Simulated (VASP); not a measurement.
Write the native input for VASP 6.6.1 that does the following.

```yaml
Task: single point
Functional: PBE
Potentials_or_basis: VASP PAW PBE potentials, release 64 (Hf_pv)
Cutoff: 400 eV
k_mesh: 10 × 10 × 1
Occupations: fermi-dirac, width 0.05 eV
Spin: no spin polarisation
Dipole_correction: yes
Further_INCAR_settings: ALGO = Normal; EDIFF = 1e-06; NBANDS = 39; NELMDL = -8
```

The structure of Hf lies in POSCAR:

```
Hf
1.0
    3.1966985242      0.0000000000      0.0000000000
   -1.5983492621      2.7684221302      0.0000000000
    0.0000000000      0.0000000000     27.6445000000
Hf
6
Direct
    0.6666666667      0.3333333334      0.2713017056
    0.3333333333      0.6666666666      0.3627810234
    0.6666666667      0.3333333334      0.4542603411
    0.3333333333      0.6666666666      0.5457396589
    0.6666666667      0.3333333334      0.6372189766
    0.3333333333      0.6666666666      0.7286982944
```

One way to write it, as run:

INCAR

```
SYSTEM = Hf
PREC = Accurate
ENCUT = 400
EDIFF = 1E-6
ISMEAR = -1
SIGMA = 0.05
LREAL = .FALSE.
LASPH = .TRUE.
NELM = 120
ALGO = Normal
ISIF = 2
LWAVE = .FALSE.
LCHARG = .FALSE.
LDIPOL = .TRUE.
IDIPOL = 3
DIPOL = 0.5 0.5 0.500
GGA = PE
NBANDS = 39
GGA_COMPAT = .FALSE.
NELMDL = -8
```

KPOINTS

```
regular mesh
0
G
  10 10 1
  0 0 0
```

Potentials or basis: VASP PAW PBE potentials, release 64 (Hf_pv).

The run is started by

```bash
$ cat potpaw_PBE.64/Hf_pv/POTCAR > POTCAR
$ mpirun -np 1 vasp_std > vasp.out
```

It gave:

```json
{"Largest force": "0.766 eV/Å", "Band gap on the k mesh": "zero (bands 30 and 31 overlap by 1.48 eV)"}
```

Caveat: spin-orbit coupling is left out, which moves the levels of the heavy elements.

Run time: 6.6 min on 1 thread of Intel Xeon 8481C (shared host), peak memory 0.33 GiB.
